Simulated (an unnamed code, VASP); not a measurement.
## Two plane-wave programs on Si

The input POSCAR:

```
Si
1.0
    2.7030959356      0.0000000000      0.0000000000
   -1.3515479678      2.3409497490      0.0000000000
    0.0000000000      0.0000000000      2.3589569262
Si
1
Direct
    0.0000000000      0.0000000000      0.0000000000
```

Contents of INCAR.step1:

```
PREC = Accurate
ENCUT = 520
ISMEAR = 0
SIGMA = 0.15
LREAL = F
LASPH = T
NELM = 80
NBANDS = 8
GGA = PE
ALGO = Normal
EDIFF = 1E-4
LWAVE = T
LCHARG = F
```

INCAR.step2

```
PREC = Accurate
ENCUT = 520
EDIFF = 1E-7
ISMEAR = 0
SIGMA = 0.15
LREAL = F
LASPH = T
NELM = 80
ALGO = Normal
ISIF = 2
LWAVE = F
LCHARG = T
METAGGA = R2SCAN
LMIXTAU = T
LELF = T
LVHAR = T
NBANDS = 8
ISTART = 1
```

The input KPOINTS:

```
regular mesh
0
Gamma
  30 30 26
```

Input for the unnamed code:

```yaml
crystal:
  lattice:
    - [2.7030959356, 0.0, 0.0]
    - [-1.3515479678, 2.340949749, 0.0]
    - [0.0, 0.0, 2.3589569262]
  atoms:
    - { symbol: Si, position: [0.0, 0.0, 0.0] }
basis:
  ecutwfc: 500
kpoints:
  mp_grid: { grid: [30, 30, 26] }
hamiltonian:
  xc: r2scan
scf:
  occupations: { method: gaussian, width: 0.15 }
output:
  forces: true
  stress: true
  eigenvalues: true
```

Alike in both runs: task single point; functional r2SCAN; k mesh 30 × 30 × 26; occupations gaussian, width 0.15 eV; no spin polarisation.

|  | VASP | unnamed code |
| --- | --- | --- |
| version | VASP 6.6.1 | unnamed code |
| potentials or method | VASP PAW PBE potentials, release 64 (Si) | scalar-relativistic, plane waves, PAW |
| plane-wave cutoff (eV) | 520 | 500 |
| valence electrons in the cell | 4 | 4 |

|  | VASP | unnamed code | unnamed code less VASP |
| --- | --- | --- | --- |
| gap on the k mesh at the Fermi level (eV) | none | none | - |
| pressure (GPa) | 1.9 | 2.0 | +0.11 |
| traceless stress, the component that is largest in VASP (GPa) | 12.30 | 12.44 | +0.142 |

VASP's potentials were made for PBE, not for r2SCAN. A gap of «none» marks a metal or a gap that the smearing closes.

Run times:

|  | unnamed code | VASP |
| --- | --- | --- |
| wall time | 9.9 s | not given |
| run on | 1 thread | 1 core |
| processor | Intel Xeon Platinum 8488C (Sapphire Rapids) | AMD EPYC 7R43 (Zen 3) |
| launch command | `dft run input.yaml --threads 1 --pin off --max-ram 2560MiB --backend cpu --events-out ev --progress --plain --runs-dir out` | `mpirun -np 1 vasp_std > vasp.out` |

Each run was timed once on a host shared with other jobs, which can slow it. A run may also have computed things that aren't shown. The unnamed code was a development build. These times show the scale of the cost.
